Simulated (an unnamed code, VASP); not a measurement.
LaS3: VASP beside the unnamed code

Contents of INCAR:

```
SYSTEM = LaS3
  ALGO = Normal
  EDIFF = 1E-6
  ENCUT = 500
  GGA = PE
  GGA_COMPAT = .FALSE.
  ISIF = 2
  ISMEAR = 0
  LASPH = .TRUE.
  LCHARG = .FALSE.
  LMAXMIX = 6
  LREAL = .FALSE.
  LWAVE = .FALSE.
  NBANDS = 39
  NELM = 200
  PREC = Accurate
  SIGMA = 0.1
```

KPOINTS

```
k-points
0
G
  4 4 4
  0 0 0
```

File POSCAR:

```
LaS3
1.0
    4.4020862407      0.0000000000      0.0000000000
    1.2087053972      6.1526656674      0.0000000000
    0.0946344273      0.4317740691      7.4373216154
La S
2 6
Direct
    0.0946692792      0.2429412748      0.6702261418
    0.6809084558      0.6889157970      0.1671816374
    0.5777905404      0.3026362096      0.4158542166
    0.9266465614      0.0588955501      0.0090176346
    0.1851816134      0.7439353850      0.9039405689
    0.7910476365      0.9536806051      0.4807022246
    0.5656957027      0.3705204952      0.9186524532
    0.1780602106      0.6384746832      0.4344251230
```

Input for the unnamed code:

```yaml
crystal:
  lattice:
    - [4.4020862407, 0.0, 0.0]
    - [1.2087053972, 6.1526656674, 0.0]
    - [0.0946344273, 0.4317740691, 7.4373216154]
  atoms:
    - { symbol: La, position: [0.0946692792, 0.2429412748, 0.6702261418] }
    - { symbol: La, position: [0.6809084558, 0.688915797, 0.1671816374] }
    - { symbol: S, position: [0.5777905404, 0.3026362096, 0.4158542166] }
    - { symbol: S, position: [0.9266465614, 0.0588955501, 0.0090176346] }
    - { symbol: S, position: [0.1851816134, 0.743935385, 0.9039405689] }
    - { symbol: S, position: [0.7910476365, 0.9536806051, 0.4807022246] }
    - { symbol: S, position: [0.5656957027, 0.3705204952, 0.9186524532] }
    - { symbol: S, position: [0.1780602106, 0.6384746832, 0.434425123] }
basis:
  ecutwfc: 420
kpoints:
  mp_grid: { grid: [4, 4, 4] }
hamiltonian:
  xc: pbe
scf:
  occupations: { method: gaussian, width: 0.1 }
  lower_state_search: "off"
output:
  forces: true
  stress: true
  eigenvalues: true
```

Change from the starting cell: the structure that the rattled cell fell into.

Alike in both runs: task single point; functional PBE; k mesh 4 × 4 × 4; occupations gaussian, width 0.1 eV; no spin polarisation.

```csv
,VASP,unnamed code
version,VASP 6.6.1,unnamed code
potentials or method,"VASP PAW PBE potentials, release 64 (La, S), cutoff 500 eV","scalar-relativistic, plane waves, PAW"
valence electrons in the cell,58,58
```

The unnamed code gave:

```
gap on the k mesh at the Fermi level (eV)                     : none
pressure (GPa)                                                : 0.9
traceless stress, the component that is largest in VASP (GPa) : -1.23
rms of the force components (eV/Å)                            : 0.115
```

Estimate VASP's values.

gap on the k mesh at the Fermi level (eV): none; pressure (GPa): 0.8; traceless stress, the component that is largest in VASP (GPa): -1.23; rms of the force components (eV/Å): 0.109.

Atom by atom the forces differ by 0.014 eV/Å (rms over components). A gap of «none» marks a metal or a gap that the smearing closes. The functional is the same, so the differences come from potentials, cutoffs and numerics.

The k mesh is coarse, so the values compare programs but aren't converged. Neither program's run includes spin-orbit coupling.

Run times:

- unnamed code: 13 s of wall time on 1 thread of an Intel Xeon 6975P-C (Granite Rapids), started by `dft run input.yaml --threads 1 --pin off --max-ram 2560MiB --backend cpu --events-out ev --progress --plain --runs-dir out`.

Each time is that of a single run on a shared host, so it is rough. A time includes anything else that the run computed. The unnamed code was a development build. These times show the scale of the cost.
